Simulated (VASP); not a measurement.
# Te2Mo (P6_3/mmc) in VASP: a series of runs, part 2 of 2

VASP 6.6.1. The steps go on from the part before.

## (3) Single point, r2SCAN

Input file POSCAR:

```
Te2Mo
1.0
    3.5182000000      0.0000000000      0.0000000000
   -1.7591000000      3.0468505756      0.0000000000
    0.0000000000      0.0000000000     13.9736000000
Te Mo
4 2
Direct
    0.3333333333      0.6666666667      0.6210000000
    0.6666666667      0.3333333333      0.1210000000
    0.3333333333      0.6666666667      0.8790000000
    0.6666666667      0.3333333333      0.3790000000
    0.3333333333      0.6666666667      0.2500000000
    0.6666666667      0.3333333333      0.7500000000
```

Input file INCAR.step1:

```
SYSTEM = Te2Mo
PREC = Accurate
ENCUT = 550
ISMEAR = 0
SIGMA = 0.1
LREAL = .False.
LASPH = .True.
NELM = 120
NBANDS = 35
GGA = PE
ALGO = Normal
EDIFF = 1E-5
LWAVE = .True.
LCHARG = .False.
GGA_COMPAT = .False.
```

Input file INCAR.step2:

```
SYSTEM = Te2Mo
PREC = Accurate
ENCUT = 550
EDIFF = 1E-6
ISMEAR = 0
SIGMA = 0.1
LREAL = .False.
LASPH = .True.
NELM = 120
ALGO = Normal
ISIF = 2
LWAVE = .False.
LCHARG = .False.
METAGGA = R2SCAN
LMIXTAU = .True.
NBANDS = 35
ISTART = 1
GGA_COMPAT = .False.
```

Input file KPOINTS:

```
regular mesh
0
Gamma
  6 6 2
  0 0 0
```

Potentials or basis: VASP PAW PBE potentials, release 64 (Te, Mo_sv).

Run with:

```console
> cat potpaw_PBE.64/Te/POTCAR potpaw_PBE.64/Mo_sv/POTCAR > POTCAR
> cp INCAR.step1 INCAR
> mpirun -np 1 vasp_std > vasp.out
> cp INCAR.step2 INCAR
> mpirun -np 1 vasp_std > vasp.out
```

OUTCAR:

```text
SYSTEM = Te2Mo
   PREC = Accurate
   ENCUT = 550
   EDIFF = 1E-6
   ISMEAR = 0
   LREAL = .False.
   LASPH = .True.
   NELM = 120
   ISIF = 2
   METAGGA = R2SCAN
   ISTART = 1

 ion  position               nearest neighbor table
   1  0.333  0.667  0.621-   6 2.72   6 2.72   6 2.72   3 3.61
   2  0.667  0.333  0.121-   5 2.72   5 2.72   5 2.72   4 3.61
   3  0.333  0.667  0.879-   6 2.72   6 2.72   6 2.72   1 3.61
   4  0.667  0.333  0.379-   5 2.72   5 2.72   5 2.72   2 3.61
   5  0.333  0.667  0.250-   2 2.72   4 2.72   2 2.72   4 2.72   2 2.72   4 2.72
   6  0.667  0.333  0.750-   1 2.72   3 2.72   1 2.72   3 2.72   1 2.72   3 2.72

  LATTYP: Found a hexagonal cell.
 ALAT       =     3.5182000000
 C/A-ratio  =     3.9718037633

  Lattice vectors:

 A1 = (   3.5182000000,   0.0000000000,   0.0000000000)
 A2 = (  -1.7591000000,   3.0468505756,   0.0000000000)
 A3 = (   0.0000000000,   0.0000000000,  13.9736000000)

Analysis of symmetry for initial positions (statically):
[... 171 lines left out ...]
  energy without entropy =     -155.58468712  energy(sigma->0) =     -155.58468712

 E-fermi :   8.5386     XC(G=0): -11.0266

 val. band max:        8.0724661005   @ k =   0.0000   0.0000   0.0000
 cond. band min:       9.0075169114   @ k =   0.1667   0.1667   0.0000
 fundamental gap:      0.9350508109
 Fermi energy:         8.5385729807

 k-point     1 :       0.0000    0.0000    0.0000
  band No.  band energies     occupation
      1     -54.7094      2.00000
      2     -54.7094      2.00000
      3     -28.1567      2.00000
      4     -28.1566      2.00000
      5     -28.0297      2.00000
      6     -28.0297      2.00000
[... 521 lines left out ...]
     34      11.9677      0.00000
     35      13.2925      0.00000

------------------------ aborting loop because EDIFF is reached ----------------------------------------

  FORCE on cell =-STRESS in cart. coord.  units (eV):
  Direction    XX          YY          ZZ          XY          YZ          ZX
  --------------------------------------------------------------------------------------
  -------------------------------------------------------------------------------------
  Total        2.3930148      2.3930148      1.8039618      0.0000000     -0.0000000     -0.0000000
  in kB       25.5962290     25.5962290     19.2955838      0.0000000     -0.0000000     -0.0000000
  external PRESSURE =      23.4960140 kB  Pullay stress =       0.0000000 kB

 VOLUME and BASIS-vectors are now :
 -----------------------------------------------------------------------------
  energy-cutoff  :      550.00
  volume of cell :      149.79
      direct lattice vectors                 reciprocal lattice vectors
     3.518200000  0.000000000  0.000000000     0.284236257  0.164103880  0.000000000
    -1.759100000  3.046850576  0.000000000     0.000000000  0.328207759  0.000000000
     0.000000000  0.000000000 13.973600000     0.000000000  0.000000000  0.071563520

 POSITION                                       TOTAL-FORCE (eV/Angst)
 -----------------------------------------------------------------------------------
     -0.00000      2.03123      8.67761        -0.000000     -0.000000      0.047955
      1.75910      1.01562      1.69081         0.000000      0.000000      0.047955
     -0.00000      2.03123     12.28279        -0.000000     -0.000000     -0.047955
      1.75910      1.01562      5.29599         0.000000      0.000000     -0.047955
     -0.00000      2.03123      3.49340         0.000000      0.000000      0.000000
      1.75910      1.01562     10.48020        -0.000000     -0.000000      0.000000
 -----------------------------------------------------------------------------------
    total drift:                               -0.000000      0.000000     -0.000000

  FREE ENERGIE OF THE ION-ELECTRON SYSTEM (eV)
  ---------------------------------------------------
  free  energy   TOTEN  =      -155.5846871220 eV

  energy  without entropy=     -155.5846871220  energy(sigma->0) =     -155.58468712
```

OUTCAR.step1:

```text
SYSTEM = Te2Mo
   PREC = Accurate
   ENCUT = 550
   ISMEAR = 0
   LREAL = .False.
   LASPH = .True.
[... 759 lines left out ...]
      1.75910      1.01562      5.29599        -0.000000      0.000000      0.193705
     -0.00000      2.03123      3.49340         0.000000     -0.000000      0.000000
      1.75910      1.01562     10.48020        -0.000000      0.000000      0.000000
 -----------------------------------------------------------------------------------
    total drift:                               -0.000000      0.000000     -0.000000

  FREE ENERGIE OF THE ION-ELECTRON SYSTEM (eV)
  ---------------------------------------------------
  free  energy   TOTEN  =       -35.9860925708 eV

  energy  without entropy=      -35.9860925706  energy(sigma->0) =      -35.98609257
```

OSZICAR.step1:

```text
N       E                     dE             d eps       ncg     rms          rms(c)
DAV:   1     0.415752447942E+03    0.41575E+03   -0.27619E+04  1092   0.139E+03
DAV:   2    -0.142641435397E+02   -0.43002E+03   -0.41608E+03  1194   0.327E+02
DAV:   3    -0.366959415382E+02   -0.22432E+02   -0.21979E+02  1199   0.649E+01
DAV:   4    -0.372301114713E+02   -0.53417E+00   -0.53040E+00  1135   0.984E+00
DAV:   5    -0.372427604005E+02   -0.12649E-01   -0.12644E-01  1227   0.160E+00    0.217E+01
DAV:   6    -0.364740466509E+02    0.76871E+00   -0.59122E+00  1079   0.130E+01    0.881E+00
DAV:   7    -0.364166960859E+02    0.57351E-01   -0.49249E+00  1044   0.105E+01    0.612E+00
DAV:   8    -0.359877116137E+02    0.42898E+00   -0.10164E+00  1053   0.539E+00    0.264E+00
DAV:   9    -0.359932207629E+02   -0.55091E-02   -0.19246E-01  1142   0.199E+00    0.109E+00
DAV:  10    -0.359858732943E+02    0.73475E-02   -0.32546E-02  1074   0.104E+00    0.363E-01
DAV:  11    -0.359862567947E+02   -0.38350E-03   -0.21461E-03  1151   0.224E-01    0.193E-01
DAV:  12    -0.359861368556E+02    0.11994E-03   -0.23912E-04  1164   0.806E-02    0.155E-01
DAV:  13    -0.359860949990E+02    0.41857E-04   -0.11134E-04  1066   0.543E-02    0.608E-02
DAV:  14    -0.359860925708E+02    0.24282E-05   -0.11493E-05   564   0.162E-02
   1 F= -.35986093E+02 E0= -.35986093E+02  d E =-.175490E-09
```

It took 6.4 min on 1 thread of Intel Xeon 8481C, shared host; peak memory 0.34 GiB.

Results:

```yaml
Free_energy: -155.5847 eV
Pressure: 2.3 GPa
Largest_force: 0.048 eV/Å
Band_gap_on_the_k_mesh: 0.94 eV (least direct gap 1.13 eV)
```

Forces in eV/Å, atoms in the order of the input:
```
Te   0.000  0.000  0.048
Te   0.000  0.000  0.048
Te   0.000  0.000 -0.048
Te   0.000  0.000 -0.048
Mo   0.000  0.000  0.000
Mo   0.000  0.000  0.000
```

Levels at points of the mesh, in eV from the valence-band top:
```csv
k point,band 23,band 24,band 25,band 26,band 27,band 28,band 29,band 30
"(0.00, 0.00, 0.00)",-1.12,-1.08,-0.42,0.00,3.02,3.02,3.15,3.15
"(0.50, 0.00, 0.00)",-1.06,-1.00,-0.72,-0.43,1.35,1.41,1.58,1.91
"(0.00, 0.00, 0.50)",-1.14,-1.14,-0.10,-0.10,3.06,3.06,3.06,3.06
"(0.50, 0.00, 0.50)",-1.01,-1.01,-0.57,-0.57,1.37,1.37,1.76,1.76
```

Caveat: the PAW data sets were made with another functional, which shifts forces and pressure a little; spin-orbit coupling is left out, which moves the levels of the heavy elements. A k mesh can miss the band edges.
